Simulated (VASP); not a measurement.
# AlAu (R3m) in VASP: further runs, part 2 of 3

VASP 6.6.1.

## 3. Electric field gradients, r2SCAN (shortest bond scaled by 0.94)

File POSCAR:

```
AlAu
1.0
    3.2239420000      0.0000000000      0.0000000000
    0.0000000000      3.2239420000      0.0000000000
    0.0000000000      0.0000000000      3.2239420000
Al Au
1 1
Direct
   -0.0150000000     -0.0150000000     -0.0150000000
    0.5150000000      0.5150000000      0.5150000000
```

File INCAR.step1:

```
  PREC = Accurate
  ENCUT = 520
  ISMEAR = -1
  SIGMA = 0.05
  LREAL = F
  LASPH = T
  NELM = 100
  NBANDS = 14
  GGA = PE
  ALGO = Normal
  EDIFF = 1E-4
  LWAVE = T
  LCHARG = F
```

File INCAR.step2:

```
  PREC = Accurate
  ENCUT = 520
  EDIFF = 1E-8
  ISMEAR = -1
  SIGMA = 0.05
  LREAL = F
  LASPH = T
  NELM = 100
  ALGO = Normal
  ISIF = 2
  LWAVE = F
  LCHARG = F
  METAGGA = R2SCAN
  LMIXTAU = T
  LEFG = T
  NBANDS = 14
  ISTART = 1
```

File KPOINTS:

```
regular mesh
0
Gamma
  9 9 9
```

Potentials or basis: VASP PAW PBE potentials, release 64 (Al, Au).

Started as:

```bash
> cat potpaw_PBE.64/Al/POTCAR potpaw_PBE.64/Au/POTCAR > POTCAR
> cp INCAR.step1 INCAR
> mpirun -np 1 vasp_std > vasp.out
> cp INCAR.step2 INCAR
> mpirun -np 1 vasp_std > vasp.out
```

OUTCAR:

```text
PREC = Accurate
   ENCUT = 520
   EDIFF = 1E-8
   ISMEAR = -1
   LREAL = F
   LASPH = T
   NELM = 100
   ISIF = 2
   METAGGA = R2SCAN
   ISTART = 1

 ion  position               nearest neighbor table
   1  0.985  0.985  0.985-   2 2.62   2 2.74   2 2.74   2 2.74   2 2.85   2 2.85   2 2.85   2 2.96

   2  0.515  0.515  0.515-   1 2.62   1 2.74   1 2.74   1 2.74   1 2.85   1 2.85   1 2.85   1 2.96

  LATTYP: Found a simple cubic cell.
 ALAT       =     3.2239420000

  Lattice vectors:

 A1 = (   3.2239420000,   0.0000000000,   0.0000000000)
 A2 = (   0.0000000000,   3.2239420000,   0.0000000000)
 A3 = (   0.0000000000,   0.0000000000,   3.2239420000)

Analysis of symmetry for initial positions (statically):
=====================================================================
 Subroutine PRICEL returns:
 Original cell was already a primitive cell.

 Routine SETGRP: Setting up the symmetry group for a
 simple cubic supercell.

 Subroutine GETGRP returns: Found  6 space group operations
 (whereof  6 operations were pure point group operations)
 out of a pool of 48 trial point group operations.

The static configuration has the point symmetry C_3v.

Analysis of symmetry for dynamics (positions and initial velocities):
=====================================================================
 Subroutine PRICEL returns:
 Original cell was already a primitive cell.

 Routine SETGRP: Setting up the symmetry group for a
 simple cubic supercell.

 Subroutine GETGRP returns: Found  6 space group operations
 (whereof  6 operations were pure point group operations)
 out of a pool of 48 trial point group operations.

The dynamic configuration has the point symmetry C_3v.

[... 165 lines left out ...]
     12      17.1980      0.00000
     13      26.3690      0.00000
     14      26.3690      0.00000
[... 377 lines left out ...]
      1       1.1048      2.00000
      2       2.6041      2.00000
      3       3.8121      2.00000
      4       3.8524      2.00000
      5       4.9301      2.00000
      6       5.2779      2.00000
      7       6.3276      2.00000
      8       8.6682      2.00000
      9      10.7801      0.00000
     10      17.4111      0.00000
     11      20.1869      0.00000
     12      21.0960      0.00000
     13      22.1038      0.00000
     14      22.7150      0.00000

 [... further k-points ...]
[... 5 lines left out ...]
  --------------------------------------------------------------------------------------
  -------------------------------------------------------------------------------------
  Total       -0.8646810     -0.8646810     -0.8646810      0.1639352      0.1639352      0.1639352
  in kB      -41.3432698    -41.3432698    -41.3432698      7.8382877      7.8382877      7.8382877
  external PRESSURE =     -41.3432698 kB  Pullay stress =       0.0000000 kB

 VOLUME and BASIS-vectors are now :
 -----------------------------------------------------------------------------
  energy-cutoff  :      520.00
  volume of cell :       33.51
      direct lattice vectors                 reciprocal lattice vectors
     3.223942000  0.000000000  0.000000000     0.310179277  0.000000000  0.000000000
     0.000000000  3.223942000  0.000000000     0.000000000  0.310179277  0.000000000
     0.000000000  0.000000000  3.223942000     0.000000000  0.000000000  0.310179277

 POSITION                                       TOTAL-FORCE (eV/Angst)
 -----------------------------------------------------------------------------------
      3.17558      3.17558      3.17558         0.168328      0.168328      0.168328
      1.66033      1.66033      1.66033        -0.168328     -0.168328     -0.168328
 -----------------------------------------------------------------------------------
    total drift:                                0.000049      0.000049      0.000050

  FREE ENERGIE OF THE ION-ELECTRON SYSTEM (eV)
  ---------------------------------------------------
  free  energy   TOTEN  =       -57.7633302779 eV

  energy  without entropy=      -57.7582711208  energy(sigma->0) =      -57.76080070

 Electric field gradients (V/A^2)
---------------------------------------------------------------------
 ion       V_xx      V_yy      V_zz      V_xy      V_xz      V_yz
---------------------------------------------------------------------
   1       0.000     0.000     0.000    -1.076    -1.076    -1.076
   2      -0.000    -0.000    -0.000    -0.713    -0.713    -0.713
---------------------------------------------------------------------

 Electric field gradients after diagonalization (V/A^2)
 (convention: |V_zz| > |V_xx| > |V_yy|)
----------------------------------------------------------------------
 ion       V_xx      V_yy      V_zz     asymmetry (V_yy - V_xx)/ V_zz
----------------------------------------------------------------------
   1       1.076     1.076    -2.152       0.000
   2       0.713     0.713    -1.427       0.000
----------------------------------------------------------------------

           NMR quadrupolar parameters

 Cq : quadrupolar parameter    Cq=e*Q*V_zz/h
 eta: asymmetry parameters     (V_yy - V_xx)/ V_zz
 Q  : nuclear electric quadrupole moment in mb (millibarn)
----------------------------------------------------------------------
 ion       Cq(MHz)       eta       Q (mb)
----------------------------------------------------------------------
   1      -0.005       0.000       1.000
   2      -0.003       0.000       1.000
----------------------------------------------------------------------
```

OSZICAR.step1:

```text
N       E                     dE             d eps       ncg     rms          rms(c)
DAV:   1     0.519816969363E+02    0.51982E+02   -0.62913E+03  2444   0.868E+02
DAV:   2    -0.708568739083E+01   -0.59067E+02   -0.53918E+02  2854   0.174E+02
DAV:   3    -0.824913845879E+01   -0.11635E+01   -0.11597E+01  2998   0.231E+01
DAV:   4    -0.825556917579E+01   -0.64307E-02   -0.64304E-02  2800   0.213E+00
DAV:   5    -0.825564955617E+01   -0.80380E-04   -0.80381E-04  2986   0.240E-01    0.823E+00
DAV:   6    -0.750980191549E+01    0.74585E+00   -0.29910E+00  2560   0.153E+01    0.519E+00
DAV:   7    -0.747006016653E+01    0.39742E-01   -0.59318E-02  2536   0.224E+00    0.279E+00
DAV:   8    -0.745177915704E+01    0.18281E-01   -0.13897E-02  2794   0.794E-01    0.343E-01
DAV:   9    -0.745162199657E+01    0.15716E-03   -0.50063E-04  2944   0.183E-01    0.967E-02
DAV:  10    -0.745159326167E+01    0.28735E-04   -0.10806E-04  1652   0.800E-02
   1 F= -.74515933E+01 E0= -.74479395E+01  d E =-.730745E-02
```

Run time: 37 s. Hardware: 1 thread of Intel Xeon 6975P-C (Granite Rapids), shared host; peak memory 0.17 GiB.

What came out:

* Free energy: -57.7633 eV
* Pressure: -4.1 GPa
* Largest force: 0.292 eV/Å
* Band gap on the k mesh: zero (band 7 reaches 12.57 eV, above the bottom of band 8 at 8.65 eV)

Forces in eV/Å, atoms in the order of the input:
```
Al   0.168  0.168  0.168
Au  -0.168 -0.168 -0.168
```

Stress tensor (GPa, compression positive):
```
-4.13  0.78  0.78
 0.78 -4.13  0.78
 0.78  0.78 -4.13
```

Levels at points of the mesh, in eV from the Fermi level:
```
           k point  band 5  band 6  band 7  band 8  band 9  band 10
(0.00, 0.00, 0.00)   -5.01   -5.01    3.01    3.01    3.03     7.38
```

Electric field gradients, principal values (V/Å²):
```
atom  least  middle  greatest (by size)
1 Al  1.076   1.076              -2.152
2 Au  0.713   0.713              -1.427
```

Caveat: the cell differs from its parent crystal (shortest bond scaled by 0.94); without QUAD_EFG the Cq values of the log hold for a quadrupole moment of 1 mb, not for the nuclei; the PAW data sets were made with another functional, which shifts forces and pressure a little; spin-orbit coupling is left out, which moves the levels of the heavy elements.

## 4. Electric field gradients, r2SCAN (shortest bond scaled by 0.7)

File POSCAR:

```
AlAu
1.0
    3.2239420000      0.0000000000      0.0000000000
    0.0000000000      3.2239420000      0.0000000000
    0.0000000000      0.0000000000      3.2239420000
Al Au
1 1
Direct
   -0.0750000000     -0.0750000000     -0.0750000000
    0.5750000000      0.5750000000      0.5750000000
```

File INCAR.step1:

```
SYSTEM = AlAu
  ALGO = Normal
  EDIFF = 1E-4
  ENCUT = 520
  GGA = PE
  ISMEAR = -1
  LASPH = .True.
  LCHARG = .False.
  LREAL = .False.
  LWAVE = .True.
  NBANDS = 14
  NELM = 80
  PREC = Accurate
  SIGMA = 0.05
```

File INCAR.step2:

```
SYSTEM = AlAu
  ALGO = Normal
  EDIFF = 1E-8
  ENCUT = 520
  ISIF = 2
  ISMEAR = -1
  ISTART = 1
  LASPH = .True.
  LCHARG = .False.
  LEFG = .True.
  LMIXTAU = .True.
  LREAL = .False.
  LWAVE = .False.
  METAGGA = R2SCAN
  NBANDS = 14
  NELM = 80
  PREC = Accurate
  SIGMA = 0.05
```

File KPOINTS:

```
k-points
0
Gamma
  9 9 9
  0 0 0
```

Potentials or basis: VASP PAW PBE potentials, release 64 (Al, Au).

Started as:

```bash
> cat potpaw_PBE.64/Al/POTCAR potpaw_PBE.64/Au/POTCAR > POTCAR
> cp INCAR.step1 INCAR
> mpirun -np 1 vasp_std > vasp.out
> cp INCAR.step2 INCAR
> mpirun -np 1 vasp_std > vasp.out
```

OUTCAR:

```text
SYSTEM = AlAu
   EDIFF = 1E-8
   ENCUT = 520
   ISIF = 2
   ISMEAR = -1
   ISTART = 1
   LASPH = .True.
   LREAL = .False.
   METAGGA = R2SCAN
   NELM = 80
   PREC = Accurate

 ion  position               nearest neighbor table
   1  0.925  0.925  0.925-   2 1.95   2 2.63   2 2.63   2 2.63   2 3.17   2 3.17   2 3.17
   2  0.575  0.575  0.575-   1 1.95   1 2.63   1 2.63   1 2.63   1 3.17   1 3.17   1 3.17

  LATTYP: Found a simple cubic cell.
 ALAT       =     3.2239420000

  Lattice vectors:

 A1 = (   3.2239420000,   0.0000000000,   0.0000000000)
[... 621 lines left out ...]
  free  energy   TOTEN  =       -55.6464651416 eV

  energy  without entropy=      -55.6411897809  energy(sigma->0) =      -55.64382746

 Electric field gradients (V/A^2)
---------------------------------------------------------------------
 ion       V_xx      V_yy      V_zz      V_xy      V_xz      V_yz
---------------------------------------------------------------------
   1       0.000     0.000    -0.000   -23.557   -23.557   -23.557
   2      -0.000    -0.000     0.000     5.579     5.579     5.579
---------------------------------------------------------------------

 Electric field gradients after diagonalization (V/A^2)
 (convention: |V_zz| > |V_xx| > |V_yy|)
----------------------------------------------------------------------
 ion       V_xx      V_yy      V_zz     asymmetry (V_yy - V_xx)/ V_zz
----------------------------------------------------------------------
   1      23.557    23.557   -47.115       0.000
   2      -5.579    -5.579    11.158       0.000
----------------------------------------------------------------------

           NMR quadrupolar parameters

 Cq : quadrupolar parameter    Cq=e*Q*V_zz/h
 eta: asymmetry parameters     (V_yy - V_xx)/ V_zz
 Q  : nuclear electric quadrupole moment in mb (millibarn)
----------------------------------------------------------------------
 ion       Cq(MHz)       eta       Q (mb)
----------------------------------------------------------------------
   1      -0.114       0.000       1.000
   2       0.027       0.000       1.000
----------------------------------------------------------------------
```

OUTCAR.step1:

```text
SYSTEM = AlAu
   EDIFF = 1E-4
   ENCUT = 520
   GGA = PE
   ISMEAR = -1
   LASPH = .True.
   LREAL = .False.
[... 627 lines left out ...]
      2.98215      2.98215      2.98215         5.960095      5.960095      5.960095
      1.85377      1.85377      1.85377        -5.960095     -5.960095     -5.960095
 -----------------------------------------------------------------------------------
    total drift:                                0.001830      0.001830      0.001831

  FREE ENERGIE OF THE ION-ELECTRON SYSTEM (eV)
  ---------------------------------------------------
  free  energy   TOTEN  =        -5.2478548446 eV

  energy  without entropy=       -5.2415140969  energy(sigma->0) =       -5.24468447
```

OSZICAR.step1:

```text
N       E                     dE             d eps       ncg     rms          rms(c)
DAV:   1     0.581861486210E+02    0.58186E+02   -0.64669E+03  2380   0.885E+02
DAV:   2    -0.497330122670E+01   -0.63159E+02   -0.58600E+02  2872   0.182E+02
DAV:   3    -0.619536400180E+01   -0.12221E+01   -0.12196E+01  3016   0.245E+01
DAV:   4    -0.620338788940E+01   -0.80239E-02   -0.80235E-02  2878   0.238E+00
DAV:   5    -0.620350473270E+01   -0.11684E-03   -0.11684E-03  3016   0.296E-01    0.923E+00
DAV:   6    -0.532824495477E+01    0.87526E+00   -0.26388E+00  2566   0.143E+01    0.476E+00
DAV:   7    -0.526705761859E+01    0.61187E-01   -0.12805E-01  2890   0.249E+00    0.234E+00
DAV:   8    -0.524892514119E+01    0.18132E-01   -0.12792E-02  2890   0.734E-01    0.557E-01
DAV:   9    -0.524787711687E+01    0.10480E-02   -0.12700E-03  2698   0.226E-01    0.104E-01
DAV:  10    -0.524785484456E+01    0.22272E-04   -0.12263E-04  1882   0.721E-02
   1 F= -.52478548E+01 E0= -.52446845E+01  d E =-.634075E-02
```

It took 40 s on 1 thread of Intel Xeon 6975P-C (Granite Rapids), shared host; peak memory 0.17 GiB.

What came out:

```
Free energy            : -55.6465 eV
Pressure               : 33.9 GPa
Largest force          : 10.070 eV/Å
Band gap on the k mesh : zero (band 7 reaches 13.05 eV, above the bottom of band 8 at 8.18 eV)
```

Forces on the atoms (eV/Å):
```
Al   5.814  5.814  5.814
Au  -5.814 -5.814 -5.814
```

Stress tensor (GPa, compression positive):
```
33.89 32.99 32.99
32.99 33.89 32.99
32.99 32.99 33.89
```

Electric field gradients, principal values (V/Å²):
| atom | least | middle | greatest (by size) |
| --- | --- | --- | --- |
| 1 Al | 23.557 | 23.557 | -47.115 |
| 2 Au | -5.579 | -5.579 | 11.158 |

Caveat: the cell differs from its parent crystal (shortest bond scaled by 0.7); without QUAD_EFG the Cq values of the log hold for a quadrupole moment of 1 mb, not for the nuclei; the PAW data sets were made with another functional, which shifts forces and pressure a little; spin-orbit coupling is left out, which moves the levels of the heavy elements.

(Part 2 of 3 ends here.)
